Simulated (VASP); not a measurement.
# ZrSe2 (P1) in VASP: single point with PBE

Aim: the single point of ZrSe2 with PBE.

Everything below comes from runs of VASP 6.6.1. Logs are shortened: lines on timing, memory, paths and dates and some standing lists are left out, and cuts for length are marked.

## Step 1: The cell of the first run

The typed cell holds 24 atoms: a = 7.596 Å, b = 7.596 Å, c = 12.384 Å, α = 90.00°, β = 90.00°, γ = 120.00°.

## Step 2: Single point, PBE (atoms moved at random)

Contents of INCAR:

```
ALGO = Normal
EDIFF = 1E-7
EFERMI = MIDGAP
ENCUT = 370
GGA = PE
GGA_COMPAT = False
ISIF = 2
ISMEAR = 0
ISYM = 0
LASPH = True
LCHARG = False
LREAL = False
LWAVE = False
NELM = 120
PREC = Accurate
SIGMA = 0.03
```

Contents of KPOINTS:

```
k-points
0
Gamma
  2 2 1
```

Contents of POSCAR:

```
ZrSe2
1.0
    7.5960000000      0.0000000000      0.0000000000
   -3.7980000000      6.5783289672      0.0000000000
    0.0000000000      0.0000000000     12.3840000000
Zr Se
8 16
Direct
    0.0105550000     -0.0011690000      0.0048100000
   -0.0043940000      0.0038070000      0.5024130000
   -0.0026100000      0.4920860000      0.0008150000
   -0.0008740000      0.5035190000      0.5012050000
    0.5040870000      0.0032010000      0.0013810000
    0.4979350000      0.0014270000      0.5013950000
    0.5083650000      0.5032650000      0.0031890000
    0.4984060000      0.5012000000      0.4986110000
    0.3317980000      0.1658870000      0.3722950000
    0.3338410000      0.1665390000      0.8743820000
    0.3368820000      0.6718760000      0.3751490000
    0.3335940000      0.6714980000      0.8716180000
    0.8333780000      0.1628640000      0.3749260000
    0.8334720000      0.1635180000      0.8793690000
    0.8244690000      0.6671410000      0.3791200000
    0.8311860000      0.6678680000      0.8675920000
    0.1602210000      0.3300290000      0.1239520000
    0.1729250000      0.3395760000      0.6226350000
    0.1672090000      0.8316540000      0.1214760000
    0.1634070000      0.8369610000      0.6303020000
    0.6648040000      0.3346340000      0.1289360000
    0.6704850000      0.3336500000      0.6263050000
    0.6558970000      0.8260060000      0.1287150000
    0.6644100000      0.8423300000      0.6242010000
```

Potentials or basis: VASP PAW PBE potentials, release 64 (Zr_sv, Se).

Run with:

```
> cat potpaw_PBE.64/Zr_sv/POTCAR potpaw_PBE.64/Se/POTCAR > POTCAR
> mpirun -np 8 vasp_std > vasp.out
```

OUTCAR:

```text
EDIFF = 1E-7
   EFERMI = MIDGAP
   ENCUT = 370
   GGA = PE
   ISIF = 2
   ISMEAR = 0
   ISYM = 0
   LASPH = True
   LREAL = False
   NELM = 120
   PREC = Accurate

 ion  position               nearest neighbor table
   1  0.011  0.999  0.005-  19 2.57  17 2.63  10 2.67  14 2.73  16 2.76  23 2.79   5 3.73   7 3.79
                             3 3.80   3 3.80   7 3.81   5 3.86
   2  0.996  0.004  0.502-  13 2.64  24 2.65  18 2.66  15 2.69  20 2.71   9 2.74   6 3.77   4 3.78
                             8 3.80   8 3.80   4 3.81   6 3.82
   3  0.997  0.492  0.001-  17 2.63  14 2.63  19 2.69  21 2.70  12 2.73  16 2.79   5 3.73   7 3.76
                             1 3.80   1 3.80   7 3.84   5 3.87
   4  0.999  0.504  0.501-  22 2.66  18 2.68  15 2.69  20 2.71  11 2.72  13 2.73   2 3.78   6 3.79
                             8 3.79   8 3.80   6 3.81   2 3.81
   5  0.504  0.003  0.001-  14 2.64  19 2.67  23 2.68  21 2.69  10 2.70  12 2.71   3 3.73   1 3.73
                             7 3.78   7 3.81   1 3.86   3 3.87
   6  0.498  0.001  0.501-  24 2.63  11 2.67  22 2.68   9 2.70  13 2.71  20 2.72   2 3.77   4 3.79
                             8 3.79   8 3.80   4 3.81   2 3.82
   7  0.508  0.503  0.003-  23 2.63  21 2.65  16 2.71  10 2.73  17 2.74  12 2.78   3 3.76   5 3.78
                             1 3.79   1 3.81   5 3.81   3 3.84
   8  0.498  0.501  0.499-  15 2.61  18 2.64  11 2.67   9 2.70  24 2.73  22 2.74   6 3.79   4 3.79
                             2 3.80   2 3.80   4 3.80   6 3.80
   9  0.332  0.166  0.372-   6 2.70   8 2.70   2 2.74
  10  0.334  0.167  0.874-   1 2.67   5 2.70   7 2.73
  11  0.337  0.672  0.375-   8 2.67   6 2.67   4 2.72
  12  0.334  0.671  0.872-   5 2.71   3 2.73   7 2.78
  13  0.833  0.163  0.375-   2 2.64   6 2.71   4 2.73
  14  0.833  0.164  0.879-   3 2.63   5 2.64   1 2.73
[... 8 lines left out ...]
  23  0.656  0.826  0.129-   7 2.63   5 2.68   1 2.79
  24  0.664  0.842  0.624-   6 2.63   2 2.65   8 2.73

IMPORTANT INFORMATION: All symmetrisations will be switched off!
NOSYMM: (Re-)initialisation of all symmetry stuff for point group C_1.

----------------------------------------------------------------------------------------

                                     Primitive cell

  volume of cell :     618.8159

  direct lattice vectors                    reciprocal lattice vectors
     7.596000000  0.000000000  0.000000000     0.131648236  0.076007144  0.000000000
    -3.798000000  6.578328967  0.000000000     0.000000000  0.152014289  0.000000000
     0.000000000  0.000000000 12.384000000     0.000000000  0.000000000  0.080749354

  length of vectors
     7.596000000  7.596000000 12.384000000     0.152014289  0.152014289  0.080749354

  position of ions in fractional coordinates (direct lattice)
     0.010555000  0.998831000  0.004810000
     0.995606000  0.003807000  0.502413000
     0.997390000  0.492086000  0.000815000
     0.999126000  0.503519000  0.501205000
     0.504087000  0.003201000  0.001381000
     0.497935000  0.001427000  0.501395000
[... 16 lines left out ...]
     0.655897000  0.826006000  0.128715000
     0.664410000  0.842330000  0.624201000

  ion indices of the primitive-cell ions
   primitive index   ion index
                 1           1
                 2           2
                 3           3
                 4           4
                 5           5
                 6           6
[... 16 lines left out ...]
                23          23
                24          24

----------------------------------------------------------------------------------------

 KPOINTS: k-points

Automatic generation of k-mesh.
 Grid dimensions read from file:
 generate k-points for:    2    2    1

 Generating k-lattice:

  Cartesian coordinates                     Fractional coordinates (reciprocal lattice)
     0.065824118  0.038003572  0.000000000     0.500000000 -0.000000000  0.000000000
     0.000000000  0.076007144  0.000000000     0.000000000  0.500000000  0.000000000
     0.000000000  0.000000000  0.080749354     0.000000000  0.000000000  1.000000000

  Length of vectors
     0.076007144  0.076007144  0.080749354

  Shift w.r.t. Gamma in fractional coordinates (k-lattice)
     0.000000000  0.000000000  0.000000000

 Subroutine IBZKPT returns following result:
 ===========================================

 Found      4 irreducible k-points:

 Following reciprocal coordinates:
            Coordinates               Weight
  0.000000  0.000000  0.000000      1.000000
  0.500000 -0.000000  0.000000      1.000000
  0.000000  0.500000  0.000000      1.000000
  0.500000  0.500000  0.000000      1.000000
   k-points           NKPTS =      4   k-points in BZ     NKDIM =      4   number of bands    NBANDS=    120
   number of dos      NEDOS =    301   number of ions     NIONS =     24
   total plane-waves  NPLWV = 184320
   dimension x,y,z NGX =    48 NGY =   48 NGZ =   80
   dimension x,y,z NGXF=    96 NGYF=   96 NGZF=  160
   ions per type =               8  16
   NGX,Y,Z   is equivalent  to a cutoff of  10.51, 10.51, 10.74 a.u.
   NGXF,Y,Z  is equivalent  to a cutoff of  21.01, 21.01, 21.48 a.u.
 SYSTEM =  unknown system
   PREC   = accura    normal or accurate (medium, high low for compatibility)
   ISTART =      0    job   : 0-new  1-cont  2-samecut
   ICHARG =      2    charge: 1-file 2-atom 10-const
   ISPIN  =      1    spin polarized calculation?
   LNONCOLLINEAR =      F non collinear calculations
   LSORBIT =      F    spin-orbit coupling
   LASPH  =      T    aspherical Exc in radial PAW
   ENCUT  =  370.0 eV  27.19 Ry    5.21 a.u.  11.91 11.91 19.42*2*pi/ulx,y,z
   NELM   =    120;   NELMIN=  2; NELMDL= -5     # of ELM steps
   EDIFF  = 0.1E-06   stopping-criterion for ELM
   LREAL  =      F    real-space projection
   EDIFFG = 0.1E-05   stopping-criterion for IOM
   NSW    =      0    number of steps for IOM
   IBRION =     -1    ionic relax: 0-MD 1-quasi-New 2-CG
   NFREE  =      0    steps in history (QN), initial steepest desc. (CG)
   ISIF   =      2    stress and relaxation
   ISYM   =      0    0-nonsym 1-usesym 2-fastsym
   POTIM  = 0.5000    time-step for ionic-motion
   TEBEG  =    0.0;   TEEND  =   0.0 temperature during run

   SCALEE = 1.0000    scale energy and forces
   PSTRESS=    0.0 pullay stress
   NELECT =     192.0000    total number of electrons
   NUPDOWN=      -1.0000    fix difference up-down
   EMIN   =  10.00;   EMAX   =-10.00  energy-range for DOS
   EFERMI =   0.00;   METHOD = MIDGAP
   ISMEAR =     0;   SIGMA  =   0.03  broadening in eV -4-tet -1-fermi 0-gaus
   EFERMI_NEDOS =   21; number of points for ismear=-14 and -15
   IALGO  =     38    algorithm
   IMIX   =      4    mixing-type and parameters
     AMIX     =   0.40;   BMIX     =  1.00
     AMIX_MAG =   1.60;   BMIX_MAG =  1.00
  volume/ion in A,a.u.               =      25.78       174.00
  Fermi-wavevector in a.u.,A,eV,Ry     =   1.108293  2.094371 16.712230  1.228314
  Thomas-Fermi vector in A             =   2.244819
   LORBIT       =      0    0 simple, 1 ext, 2 COOP (PROOUT), +10 PAW based schemes
   GGA     = PE    functional components
   LHFCALC =     F    Hartree Fock is set to
   AEXX    =    0.0000 exact exchange contribution
   IVDW    =     0    specifies the selected vdW correction
   LEPSILON=     F    determine dielectric tensor
   LRPA    =     F    only Hartree local field effects (RPA)

   CSHIFT  =0.1000    complex shift for real part using Kramers Kronig

   OMEGAMAX=  -1.0    maximum frequency
 non-spin polarized calculation
 Gauss-broadening in eV      SIGMA  =   0.03
  energy-cutoff  :      370.00
  volume of cell :      618.82
 maximum number of plane-waves:     10004
 NGX is ok and might be reduce to    48
   NGX = 23   NGY = 23   NGZ = 39

 number of electron     192.0000006 magnetization

 Free energy of the ion-electron system (eV)
  ---------------------------------------------------
  ext. energy  EPLUGINS =         0.00000000
  ---------------------------------------------------
  free energy    TOTEN  =      -155.46311310 eV

  energy without entropy =     -155.46311310  energy(sigma->0) =     -155.46311310

 E-fermi :   4.4217     XC(G=0):  -9.4494

 val. band max:        4.2655535506   @ k =   0.0000   0.0000   0.0000
 cond. band min:       4.5779425567   @ k =   0.0000   0.0000   0.0000
 fundamental gap:      0.3123890061
 Fermi energy:         4.4217480536

 k-point     1 :       0.0000    0.0000    0.0000
  band No.  band energies     occupation
      1     -45.3424      2.00000
      2     -45.2819      2.00000
      3     -45.2655      2.00000
      4     -45.2617      2.00000
      5     -45.2531      2.00000
      6     -45.2524      2.00000
[... 100 lines left out ...]
    107       5.7934      0.00000
    108       6.1782      0.00000

 k-point     2 :       0.5000   -0.0000    0.0000
  band No.  band energies     occupation
      1     -45.3421      2.00000
      2     -45.2809      2.00000
      3     -45.2647      2.00000
      4     -45.2615      2.00000
      5     -45.2536      2.00000
      6     -45.2520      2.00000
[... 100 lines left out ...]
    107       6.2889      0.00000
    108       6.3575      0.00000

 k-point     3 :       0.0000    0.5000    0.0000
  band No.  band energies     occupation
      1     -45.3422      2.00000
      2     -45.2810      2.00000
      3     -45.2643      2.00000
      4     -45.2602      2.00000
      5     -45.2548      2.00000
      6     -45.2543      2.00000
[... 100 lines left out ...]
    107       6.3034      0.00000
    108       6.3493      0.00000

 k-point     4 :       0.5000    0.5000    0.0000
  band No.  band energies     occupation
      1     -45.3421      2.00000
      2     -45.2809      2.00000
      3     -45.2652      2.00000
      4     -45.2615      2.00000
      5     -45.2529      2.00000
      6     -45.2518      2.00000
[... 100 lines left out ...]
    107       6.2963      0.00000
    108       6.3654      0.00000
 [bands above 108 left out]

------------------------ aborting loop because EDIFF is reached ----------------------------------------

  FORCE on cell =-STRESS in cart. coord.  units (eV):
  Direction    XX          YY          ZZ          XY          YZ          ZX
  --------------------------------------------------------------------------------------
  -------------------------------------------------------------------------------------
  Total        7.6953557      7.0566102      9.4292680     -0.4958351     -0.4928041      0.8206837
  in kB       19.9240577     18.2702807     24.4133331     -1.2837676     -1.2759199      2.1248334
  external PRESSURE =      20.8692239 kB  Pullay stress =       0.0000000 kB

 VOLUME and BASIS-vectors are now :
 -----------------------------------------------------------------------------
  energy-cutoff  :      370.00
  volume of cell :      618.82
      direct lattice vectors                 reciprocal lattice vectors
     7.596000000  0.000000000  0.000000000     0.131648236  0.076007144  0.000000000
    -3.798000000  6.578328967  0.000000000     0.000000000  0.152014289  0.000000000
     0.000000000  0.000000000 12.384000000     0.000000000  0.000000000  0.080749354

 POSITION                                       TOTAL-FORCE (eV/Angst)
 -----------------------------------------------------------------------------------
     -3.71338      6.57064      0.05957        -0.209938     -0.116278     -0.527895
      7.54816      0.02504      6.22188         0.269639      0.011679     -0.024762
      5.70723      3.23710      0.01009         0.054361      0.222299     -0.546272
      5.67700      3.31231      6.20692        -0.080897      0.139175     -0.043817
      3.81689      0.02106      0.01710         0.098266     -0.333849     -0.362299
      3.77689      0.00939      6.20928        -0.259115      0.086633     -0.055416
[... 16 lines left out ...]
      1.84502      5.43374      1.59401         0.181805      0.106697      0.128325
      1.84769      5.54112      7.73011         0.179624     -0.274512      0.470768
 -----------------------------------------------------------------------------------
    total drift:                                0.000108      0.000175     -0.000171

  FREE ENERGIE OF THE ION-ELECTRON SYSTEM (eV)
  ---------------------------------------------------
  free  energy   TOTEN  =      -155.4631131033 eV

  energy  without entropy=     -155.4631131033  energy(sigma->0) =     -155.46311310
```

Wall time 30 s (8 MPI ranks of Intel Xeon 6975P-C (Granite Rapids), shared host); peak memory 0.19 GiB.

Results:

```yaml
Free_energy: -155.4631 eV
Pressure: 2.1 GPa
Largest_force: 0.872 eV/Å
Band_gap_on_the_k_mesh: 0.31 eV
```

Forces on the atoms (eV/Å):
```
Zr  -0.210 -0.116 -0.528
Zr   0.270  0.012 -0.025
Zr   0.054  0.222 -0.546
Zr  -0.081  0.139 -0.044
Zr   0.098 -0.334 -0.362
Zr  -0.259  0.087 -0.055
Zr   0.000  0.323 -0.594
Zr   0.004 -0.257  0.062
Se  -0.080  0.129  0.052
Se  -0.166 -0.100  0.036
Se  -0.203 -0.116 -0.240
Se   0.026 -0.120  0.353
Se  -0.157  0.292 -0.220
Se  -0.045  0.054 -0.482
Se   0.557  0.102 -0.564
Se  -0.133 -0.111  0.553
Se   0.099  0.100  0.436
Se  -0.188 -0.118  0.600
Se  -0.001 -0.093  0.867
Se   0.151 -0.132 -0.215
Se   0.089  0.081  0.156
Se  -0.189  0.123  0.161
Se   0.182  0.107  0.128
Se   0.180 -0.275  0.471
```

Caveat: the k points lie up to 0.51 Å⁻¹ apart; the cell differs from its parent crystal (atoms moved at random); an odd mesh through Γ misses points on the zone boundary, where band edges can lie.
